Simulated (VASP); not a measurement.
SmH3: single point with PBE

The system is SmH3.

```
Sm H
1.0
     3.75480    0.00000    0.00000
     0.00000    3.75480    0.00000
     0.00000    0.00000    3.75480
Sm H
1 3
Direct
  0.00000 0.00000 0.00000
  0.00000 0.50000 0.50000
  0.50000 0.00000 0.50000
  0.50000 0.50000 0.00000
```

```
Program             : VASP 6.6.1
Task                : single point
Functional          : PBE
Potentials or basis : VASP PAW PBE potentials, release 64 (Sm, H)
Cutoff              : 600 eV
k mesh              : 4 × 4 × 4
Occupations         : gaussian, width 0.1 eV
Spin                : no spin polarisation
```

```json
{"Pressure": "-13.5 GPa"}
```

Levels at points of the mesh, in eV from the Fermi level:
| k point | band 7 | band 8 | band 9 | band 10 | band 11 | band 12 | band 13 | band 14 |
| --- | --- | --- | --- | --- | --- | --- | --- | --- |
| (0.00, 0.00, 0.00) | -1.03 | -0.02 | 0.01 | 0.01 | 0.01 | 0.17 | 0.17 | 0.17 |
| (0.50, 0.00, 0.00) | -0.42 | -0.07 | -0.04 | 0.04 | 0.04 | 0.23 | 0.23 | 1.68 |
| (0.50, 0.50, 0.00) | -1.30 | -0.07 | -0.04 | -0.04 | 0.09 | 0.28 | 0.44 | 0.44 |
| (0.50, 0.50, 0.50) | -2.34 | -0.15 | -0.03 | -0.03 | -0.03 | 0.26 | 0.26 | 0.26 |

Run time: 93 s on 1 thread of Intel Xeon 8259CL (shared host), peak memory 0.18 GiB.

Caveat: the k points lie up to 0.42 Å⁻¹ apart; spin-orbit coupling is left out, which moves the levels of the heavy elements; without U or exact exchange the f levels are misplaced, which can close gaps and shift moments and volumes. Spin polarisation is off, so any magnetic state and its effect on volume and gap are missing.
